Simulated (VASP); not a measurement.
# BP (R3m) in VASP: notebook

BP is run at these levels: HSE06; tasks: single point.

Everything below comes from runs of VASP 6.6.1. Logs are shortened: lines on timing, memory, paths and dates and some standing lists are left out, and cuts for length are marked.

## Step 1: The cell of the first run

It takes space group R3m (No. 160, trigonal). Conventional cell: a = 3.304 Å, b = 3.304 Å, c = 7.818 Å, α = 90.00°, β = 90.00°, γ = 120.00°. B (site symmetry 3m) has 4 P at 1.97 to 2.01 Å within 2.6 Å. Within 2.6 Å of P (site symmetry 3m) lie 4 B at 1.97 to 2.01 Å.

## Step 2: Single point, HSE06 (epitaxial 111 strain +3.0%)

Contents of POSCAR:

```
BP
1.0
   -0.0529273656      2.2834377734      2.2834377734
    2.2834377734     -0.0529273656      2.2834377734
    2.2834377734      2.2834377734     -0.0529273656
B P
1 1
Direct
   -0.0007681700     -0.0007681700     -0.0007681700
    0.2507681700      0.2507681700      0.2507681700
```

Contents of INCAR.step1:

```
  PREC = Accurate
  ENCUT = 520
  EDIFF = 1E-5
  ISMEAR = 0
  SIGMA = 0.01
  LREAL = F
  LASPH = T
  NELM = 100
  ALGO = Normal
  ISIF = 2
  LWAVE = T
  LCHARG = F
  GGA = PE
  NBANDS = 11
```

Contents of INCAR.step2:

```
  PREC = Accurate
  ENCUT = 520
  EDIFF = 1E-6
  ISMEAR = 0
  SIGMA = 0.01
  LREAL = F
  LASPH = T
  NELM = 100
  ALGO = Normal
  ISIF = 2
  LWAVE = F
  LCHARG = F
  GGA = PE
  LHFCALC = T
  HFSCREEN = 0.2079
  PRECFOCK = Normal
  ISTART = 1
  NBANDS = 11
```

Contents of KPOINTS:

```
regular mesh
0
Gamma
  6 6 6
```

Potentials or basis: VASP PAW PBE potentials, release 64 (B, P).

On the command line:

```console
> cat potpaw_PBE.64/B/POTCAR potpaw_PBE.64/P/POTCAR > POTCAR
> cp INCAR.step1 INCAR
> mpirun -np 1 vasp_std > vasp.out
> cp INCAR.step2 INCAR
> mpirun -np 1 vasp_std > vasp.out
```

OUTCAR:

```text
PREC = Accurate
   ENCUT = 520
   EDIFF = 1E-6
   ISMEAR = 0
   LREAL = F
   LASPH = T
   NELM = 100
   ISIF = 2
   GGA = PE
   LHFCALC = T
   HFSCREEN = 0.2079
   PRECFOCK = Normal
   ISTART = 1

 ion  position               nearest neighbor table
   1  0.999  0.999  0.999-   2 1.97   2 2.01   2 2.01   2 2.01
   2  0.251  0.251  0.251-   1 1.97   1 2.01   1 2.01   1 2.01

  LATTYP: Found a trigonal (rhomboedric) cell.
 ALAT       =     3.2297023758
 COS(alpha) =     0.4766931387

  Lattice vectors:

 A1 = (  -0.0529273656,   2.2834377734,   2.2834377734)
 A2 = (   2.2834377734,  -0.0529273656,   2.2834377734)
 A3 = (   2.2834377734,   2.2834377734,  -0.0529273656)

Analysis of symmetry for initial positions (statically):
=====================================================================
 Subroutine PRICEL returns:
 Original cell was already a primitive cell.

 Routine SETGRP: Setting up the symmetry group for a
 trigonal (rhombohedral) supercell.

 Subroutine GETGRP returns: Found  6 space group operations
 (whereof  6 operations were pure point group operations)
 out of a pool of 12 trial point group operations.

The static configuration has the point symmetry C_3v.

Analysis of symmetry for dynamics (positions and initial velocities):
=====================================================================
 Subroutine PRICEL returns:
 Original cell was already a primitive cell.

 Routine SETGRP: Setting up the symmetry group for a
 trigonal (rhombohedral) supercell.

 Subroutine GETGRP returns: Found  6 space group operations
 (whereof  6 operations were pure point group operations)
 out of a pool of 12 trial point group operations.

The dynamic configuration has the point symmetry C_3v.

 Subroutine INISYM returns: Found  6 space group operations
 (whereof  6 operations are pure point group operations),
 and found     1 'primitive' translations

----------------------------------------------------------------------------------------

                                     Primitive cell

  volume of cell :      24.6398

  direct lattice vectors                    reciprocal lattice vectors
    -0.052927366  2.283437773  2.283437773    -0.211498342  0.216516947  0.216516947
     2.283437773 -0.052927366  2.283437773     0.216516947 -0.211498342  0.216516947
     2.283437773  2.283437773 -0.052927366     0.216516947  0.216516947 -0.211498342

  length of vectors
     3.229702376  3.229702376  3.229702376     0.372143420  0.372143420  0.372143420

  position of ions in fractional coordinates (direct lattice)
     0.999231830  0.999231830  0.999231830
     0.250768170  0.250768170  0.250768170

  ion indices of the primitive-cell ions
   primitive index   ion index
                 1           1
                 2           2

----------------------------------------------------------------------------------------

 KPOINTS: regular mesh

Automatic generation of k-mesh.
 Grid dimensions read from file:
 generate k-points for:    6    6    6

 Generating k-lattice:

  Cartesian coordinates                     Fractional coordinates (reciprocal lattice)
    -0.035249724  0.036086158  0.036086158     0.166666667  0.000000000  0.000000000
     0.036086158 -0.035249724  0.036086158     0.000000000  0.166666667  0.000000000
     0.036086158  0.036086158 -0.035249724     0.000000000  0.000000000  0.166666667

  Length of vectors
     0.062023903  0.062023903  0.062023903

  Shift w.r.t. Gamma in fractional coordinates (k-lattice)
     0.000000000  0.000000000  0.000000000

 Subroutine IBZKPT returns following result:
 ===========================================

 Found     32 irreducible k-points:

 Following reciprocal coordinates:
            Coordinates               Weight
  0.000000  0.000000  0.000000      1.000000
  0.166667  0.000000 -0.000000      6.000000
  0.333333  0.000000  0.000000      6.000000
  0.500000  0.000000  0.000000      3.000000
  0.166667  0.166667  0.000000      6.000000
  0.333333  0.166667  0.000000     12.000000
[... 16 lines left out ...]
  0.500000  0.500000  0.166667      6.000000
 -0.333333  0.500000  0.166667     12.000000
 [... further k-points ...]
   k-points           NKPTS =     32   k-points in BZ     NKDIM =    216   number of bands    NBANDS=     11
   number of dos      NEDOS =    301   number of ions     NIONS =      2
   total plane-waves  NPLWV =  13824
   dimension x,y,z NGX =    24 NGY =   24 NGZ =   24
   dimension x,y,z NGXF=    48 NGYF=   48 NGZF=   48
   ions per type =               1   1
   NGX,Y,Z   is equivalent  to a cutoff of  12.35, 12.35, 12.35 a.u.
   NGXF,Y,Z  is equivalent  to a cutoff of  24.71, 24.71, 24.71 a.u.
 SYSTEM =  unknown system
   PREC   = accura    normal or accurate (medium, high low for compatibility)
   ISTART =      1    job   : 0-new  1-cont  2-samecut
   ICHARG =      0    charge: 1-file 2-atom 10-const
   ISPIN  =      1    spin polarized calculation?
   LNONCOLLINEAR =      F non collinear calculations
   LSORBIT =      F    spin-orbit coupling
   LASPH  =      T    aspherical Exc in radial PAW
   ENCUT  =  520.0 eV  38.22 Ry    6.18 a.u.   6.01  6.01  6.01*2*pi/ulx,y,z
   NELM   =    100;   NELMIN=  2; NELMDL=  0     # of ELM steps
   EDIFF  = 0.1E-05   stopping-criterion for ELM
   LREAL  =      F    real-space projection
   EDIFFG = 0.1E-04   stopping-criterion for IOM
   NSW    =      0    number of steps for IOM
   IBRION =     -1    ionic relax: 0-MD 1-quasi-New 2-CG
   NFREE  =      0    steps in history (QN), initial steepest desc. (CG)
   ISIF   =      2    stress and relaxation
   ISYM   =      3    0-nonsym 1-usesym 2-fastsym
   POTIM  = 0.5000    time-step for ionic-motion
   TEBEG  =    0.0;   TEEND  =   0.0 temperature during run
   PSTRESS=    0.0 pullay stress
   NELECT =       8.0000    total number of electrons
   NUPDOWN=      -1.0000    fix difference up-down
   EMIN   =  10.00;   EMAX   =-10.00  energy-range for DOS
   EFERMI =   0.00;   METHOD = LEGACY
   ISMEAR =     0;   SIGMA  =   0.01  broadening in eV -4-tet -1-fermi 0-gaus
   EFERMI_NEDOS =   21; number of points for ismear=-14 and -15
   IALGO  =     38    algorithm
   IMIX   =      1    mixing-type and parameters
     AMIX     =   0.40;   BMIX     =  1.00
     AMIX_MAG =   1.60;   BMIX_MAG =  1.00
  volume/ion in A,a.u.               =      12.32        83.14
  Fermi-wavevector in a.u.,A,eV,Ry     =   1.125189  2.126299 17.225661  1.266050
  Thomas-Fermi vector in A             =   2.261865
   LORBIT       =      0    0 simple, 1 ext, 2 COOP (PROOUT), +10 PAW based schemes
   GGA     = PE    functional components
   LHFCALC =     T    Hartree Fock is set to
   PRECFOCK=normal    Normal, Fast or Accurate (Low or Medium for compatibility)
   ENCUT4O =  -1.0   cutoff for four orbital integrals eV
   NKREDX  =     1    reduce k-point grid by
   NKREDY  =     1    reduce k-point grid by
   NKREDZ  =     1    reduce k-point grid by
   AEXX    =    0.2500 exact exchange contribution
   HFSCREEN=    0.2079 screening length (either q_TF or 0.3 A-1)
   HFSCREENC=   0.2079 screening length for correlation (either q_TF or 0.3 A-1)
   ENCUTFOCK=  -1.0 apply spherical cutoff to Coloumb kernel
   IVDW    =     0    specifies the selected vdW correction
   LEPSILON=     F    determine dielectric tensor
   LRPA    =     F    only Hartree local field effects (RPA)
 non-spin polarized calculation
 Gauss-broadening in eV      SIGMA  =   0.01
  energy-cutoff  :      520.00
  volume of cell :       24.64
 maximum number of plane-waves:       674
  NGX = 20; NGY = 20; NGZ = 20

 number of electron       8.0000000 magnetization

 Free energy of the ion-electron system (eV)
  ---------------------------------------------------
  ext. energy  EPLUGINS =         0.00000000
  ---------------------------------------------------
  free energy    TOTEN  =       -14.75334304 eV

  energy without entropy =      -14.75334304  energy(sigma->0) =      -14.75334304

 E-fermi :   6.5818     XC(G=0):  -8.8321

 val. band max:        6.5203504995   @ k =   0.0000   0.0000   0.0000
 cond. band min:       8.4200606269   @ k =   0.5000   0.5000   0.0000
 fundamental gap:      1.8997101273
 Fermi energy:         6.5817504137

 k-point     1 :       0.0000    0.0000    0.0000
  band No.  band energies     occupation
      1     -10.2023      2.00000
      2       6.3244      2.00000
      3       6.3244      2.00000
      4       6.5204      2.00000
      5      10.4483      0.00000
      6      10.4484      0.00000
      7      10.9720      0.00000
      8      14.3347      0.00000
      9      18.6462      0.00000
     10      19.6851      0.00000
     11      19.6851      0.00000

 k-point     2 :       0.1667    0.0000   -0.0000
  band No.  band energies     occupation
      1      -9.6889      2.00000
      2       3.3068      2.00000
      3       5.6944      2.00000
      4       5.8320      2.00000
      5      11.1724      0.00000
      6      11.3630      0.00000
      7      11.8863      0.00000
      8      15.7414      0.00000
      9      18.3630      0.00000
     10      18.6355      0.00000
     11      19.9424      0.00000

 k-point     3 :       0.3333    0.0000    0.0000
  band No.  band energies     occupation
      1      -8.2373      2.00000
      2      -0.8410      2.00000
      3       4.8920      2.00000
      4       4.9637      2.00000
      5      11.0651      0.00000
      6      12.0468      0.00000
      7      12.4626      0.00000
      8      17.5331      0.00000
      9      19.1078      0.00000
     10      19.6376      0.00000
     11      20.7765      0.00000
[... 267 lines left out ...]
 k-point    23 :       0.5000    0.5000    0.1667
  band No.  band energies     occupation
      1      -5.7805      2.00000
      2      -1.8891      2.00000
      3       1.1728      2.00000
      4       2.3415      2.00000
      5       8.9209      0.00000
      6      11.6260      0.00000
      7      17.1824      0.00000
      8      17.3265      0.00000
      9      21.5005      0.00000
     10      23.0192      0.00000
     11      25.0623      0.00000

 k-point    24 :      -0.3333    0.5000    0.1667
  band No.  band energies     occupation
      1      -4.9268      2.00000
      2      -2.5245      2.00000
      3       0.8653      2.00000
      4       1.0861      2.00000
      5      10.9970      0.00000
      6      11.8199      0.00000
      7      16.3781      0.00000
      8      17.3600      0.00000
      9      20.4894      0.00000
     10      23.7438      0.00000
     11      23.8296      0.00000

 [... further k-points ...]
[... 5 lines left out ...]
  --------------------------------------------------------------------------------------
  -------------------------------------------------------------------------------------
  Total       -1.5288697     -1.5288697     -1.5288697      0.6278228      0.6278228      0.6278228
  in kB      -99.4129732    -99.4129732    -99.4129732     40.8234459     40.8234459     40.8234459
  external PRESSURE =     -99.4129732 kB  Pullay stress =       0.0000000 kB

 VOLUME and BASIS-vectors are now :
 -----------------------------------------------------------------------------
  energy-cutoff  :      520.00
  volume of cell :       24.64
      direct lattice vectors                 reciprocal lattice vectors
    -0.052927366  2.283437773  2.283437773    -0.211498342  0.216516947  0.216516947
     2.283437773 -0.052927366  2.283437773     0.216516947 -0.211498342  0.216516947
     2.283437773  2.283437773 -0.052927366     0.216516947  0.216516947 -0.211498342

 POSITION                                       TOTAL-FORCE (eV/Angst)
 -----------------------------------------------------------------------------------
      4.51048      4.51048      4.51048        -0.005910     -0.005910     -0.005910
      1.13195      1.13195      1.13195         0.005910      0.005910      0.005910
 -----------------------------------------------------------------------------------
    total drift:                               -0.000027     -0.000027     -0.000026

  FREE ENERGIE OF THE ION-ELECTRON SYSTEM (eV)
  ---------------------------------------------------
  free  energy   TOTEN  =       -14.7533430448 eV

  energy  without entropy=      -14.7533430448  energy(sigma->0) =      -14.75334304
```

It took 12 min on 1 thread of Intel Xeon 6975P-C, shared host; peak memory 0.25 GiB.

What came out:

```
Free energy            : -14.7533 eV
Pressure               : -9.9 GPa
Largest force          : 0.010 eV/Å
Band gap on the k mesh : 1.90 eV, indirect (least direct gap 3.93 eV)
```

Forces in eV/Å, atoms in the order of the input:
```
B   -0.006 -0.006 -0.006
P    0.006  0.006  0.006
```

Caveat: the cell differs from its parent crystal (epitaxial 111 strain +3.0%); the PAW data sets were made with another functional, which shifts forces and pressure a little.

(Part 1 of 2 ends here.)
